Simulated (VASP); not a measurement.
Set up this calculation in VASP 6.6.1, as the native input.

```yaml
Task: relaxation of cell and atoms
Functional: PBE
Potentials_or_basis: VASP PAW PBE potentials, release 64 (Mg, W_sv)
Cutoff: 600 eV
k_mesh: 18 × 18 × 10
Occupations: gaussian, width 0.1 eV
Spin: no spin polarisation
Dipole_correction: no
Further_INCAR_settings: ALGO = Fast; EDIFF = 1e-07; IBRION = 2; EDIFFG = -0.01; NSW = 100; ISIF = 3
```

The structure of MgW lies in POSCAR:

```
MgW
1.0
    1.6235789562     -2.2032376547      0.0000000000
    1.6235789562      2.2032376547      0.0000000000
    0.0000000000      0.0000000000      4.7942543178
Mg W
1 1
Direct
    0.5000000000      0.5000000000      0.5000000000
    0.0000000000      0.0000000000      0.0000000000
```

The input as run:

INCAR

```
PREC     = Accurate       # precision mode
ENCUT    = 600            # plane-wave cutoff, eV
EDIFF    = 1E-7           # SCF threshold, eV
ISMEAR   = 0              # smearing method
SIGMA    = 0.1            # smearing width, eV
LREAL    = False          # projectors in reciprocal space
LASPH    = True           # aspherical terms in the spheres
NELM     = 80             # most SCF steps
ALGO     = Fast           # electronic algorithm
ISIF     = 3              # what is computed and relaxed
LWAVE    = False          # write WAVECAR
LCHARG   = False          # write CHGCAR
GGA      = PE             # functional
IBRION   = 2              # ionic algorithm
NSW      = 100            # ionic steps
EDIFFG   = -0.01          # ionic threshold
```

KPOINTS

```
regular mesh
0
Gamma
  18 18 10
```

Potentials or basis: VASP PAW PBE potentials, release 64 (Mg, W_sv).

The run is started by

```sh
$ cat potpaw_PBE.64/Mg/POTCAR potpaw_PBE.64/W_sv/POTCAR > POTCAR
$ mpirun -np 1 vasp_std > vasp.out
```

It gave:

```
Relaxed volume                        : 17.11 Å³/atom
Relaxed cell                          : a = 2.725 Å, b = 2.725 Å, c = 4.735 Å, α = 90.00°, β = 90.00°, γ = 103.31°
Space group after relaxing (to 0.1 Å) : Cmmm (No. 65)
Energy gained by relaxing             : 5.8 meV/atom
Ionic steps                           : 8
Pressure after relaxing               : 0.0 GPa
Band gap on the k mesh                : zero (bands 8 and 9 overlap by 1.48 eV)
```

Caveat: spin-orbit coupling is left out, which moves the levels of the heavy elements.

It took 17 min on 1 thread of Oxide Virtual Turin-like Processor, with other jobs on the host, peak memory 0.43 GiB.
